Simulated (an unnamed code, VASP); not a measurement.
**B2Pt2Cl: VASP beside the unnamed code**

INCAR

```
PREC = Accurate
ENCUT = 570
EDIFF = 1E-6
ISMEAR = 0
SIGMA = 0.1
LREAL = False
LASPH = True
NELM = 200
ALGO = Normal
ISIF = 2
LWAVE = False
LCHARG = True
ISPIN = 2
MAGMOM = 0 0 1 1 0
LORBIT = 11
LMAXMIX = 4
GGA = PE
LELF = True
LVHAR = True
NBANDS = 36
GGA_COMPAT = False
```

KPOINTS

```
Automatic mesh
0
Gamma
  4 4 4
```

File POSCAR:

```
B2Pt2Cl
1.0
    3.7895125459      0.0000000000      0.0000000000
    0.0000000000      3.7895125459      0.0000000000
    0.0000000000      0.0000000000      7.1870316363
B Pt Cl
2 2 1
Direct
    0.5000000000      0.0000000000      0.3217836880
    0.0000000000      0.5000000000      0.3217836880
    0.5000000000      0.0000000000      0.5810733045
    0.0000000000      0.5000000000      0.5810733045
    0.0000000000      0.0000000000      0.8676900950
```

Input for the unnamed code:

```yaml
crystal:
  lattice:
    - [3.7895125459, 0.0, 0.0]
    - [0.0, 3.7895125459, 0.0]
    - [0.0, 0.0, 7.1870316363]
  atoms:
    - { symbol: B, position: [0.5, 0.0, 0.321783688] }
    - { symbol: B, position: [0.0, 0.5, 0.321783688] }
    - { symbol: Pt, position: [0.5, 0.0, 0.5810733045], spin: 1.0 }
    - { symbol: Pt, position: [0.0, 0.5, 0.5810733045], spin: 1.0 }
    - { symbol: Cl, position: [0.0, 0.0, 0.867690095] }
basis:
  ecutwfc: 420
kpoints:
  mp_grid: { grid: [4, 4, 4] }
hamiltonian:
  xc: pbe
scf:
  occupations: { method: gaussian, width: 0.1 }
  lower_state_search: "off"
output:
  forces: true
  stress: true
  eigenvalues: true
  populations: true
magnetization:
  spin_polarized: true
```

Alike in both runs: task single point; functional PBE; k mesh 4 × 4 × 4; occupations gaussian, width 0.1 eV; collinear spin.

```csv
,VASP,unnamed code
version,VASP 6.6.1,unnamed code
potentials or method,"VASP PAW PBE potentials, release 64 (B, Pt_sv_GW, Cl)","scalar-relativistic, plane waves, PAW"
plane-wave cutoff (eV),570,420
valence electrons in the cell,49,49
```

|  | VASP | unnamed code | unnamed code less VASP |
| --- | --- | --- | --- |
| gap on the k mesh at the Fermi level (eV) | none | none | - |
| pressure (GPa) | -0.6 | -0.1 | +0.50 |
| traceless stress, the component that is largest in VASP (GPa) | -0.08 | -0.16 | -0.084 |
| rms of the force components (eV/Å) | 0.001 | 0.016 | +0.0150 |
| net moment per atom (μB) | 0.00 | 0.00 | -0.003 |

Atom by atom the forces differ by 0.017 eV/Å (rms over components). A gap of «none» marks a metal or a gap that the smearing closes. The unnamed code's warnings: seeded moment not kept.

The k mesh is coarse, so the values compare programs but aren't converged. Spin-orbit coupling is off throughout.

Cost of the runs:

|  | VASP | unnamed code |
| --- | --- | --- |
| wall time | not given | 28 s |
| run on | 1 core | 1 thread |
| processor | Intel Xeon Platinum 8488C (Sapphire Rapids) | Arm Neoverse V1 |
| launch command | `mpirun -np 1 vasp_std > vasp.out` | `dft run input.yaml --threads 1 --pin off --max-ram 2560MiB --backend cpu --events-out ev --progress --plain --runs-dir out` |

Each time is that of a single run on a shared host, so it is rough. A time includes anything else that the run computed. The unnamed code was a development build. These times show the scale of the cost.
